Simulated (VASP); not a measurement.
## BiTe: single point with PBE

BiTe:

```
Bi Te
1.0
     0.12131    3.23500    3.23500
     3.23500    0.12131    3.23500
     3.35631    3.35631    0.00000
Bi Te
1 1
Direct
  0.00000 0.00000 0.00000
  0.50000 0.50000 0.50000
```

This cell differs from its parent crystal: strain +0.0750 x Voigt [0, 0, 0, 0, 0, 1].

```
Program             : VASP 6.6.1
Task                : single point
Functional          : PBE
Potentials or basis : VASP PAW PBE potentials, release 64 (Bi_d, Te)
Cutoff              : 520 eV
k mesh              : 14 × 14 × 14
Occupations         : gaussian, width 0.15 eV
Spin                : no spin polarisation
```

```yaml
Pressure: 0.6 GPa
Band_gap_on_the_k_mesh: zero (an odd number of electrons rules out a gap without spin polarisation)
```

Levels at points of the mesh, in eV from the Fermi level:
```tsv
k point	band 8	band 9	band 10	band 11	band 12	band 13
(0.00, 0.00, 0.00)	-2.87	-2.57	-2.20	2.04	2.14	2.31
(0.50, 0.00, 0.00)	-2.10	-2.03	-1.69	-1.09	-0.86	-0.60
(0.50, 0.50, 0.00)	-5.67	-4.36	-3.64	2.28	3.46	3.76
(0.00, 0.00, 0.50)	-1.93	-1.70	-1.44	-0.80	-0.46	-0.35
(0.50, 0.00, 0.50)	-5.67	-4.02	-4.02	2.23	3.44	3.59
```

It took 3.2 min on 1 thread of Intel(R) Xeon(R) 6975P-C (Granite Rapids), on a shared host, peak memory 0.61 GiB.

Caveat: the cell differs from its parent crystal (strain +0.0750 x Voigt [0, 0, 0, 0, 0, 1]); spin-orbit coupling is left out, which moves the levels of the heavy elements; an odd number of electrons without spin polarisation forces a metal; a magnetic or distorted state may lie lower.
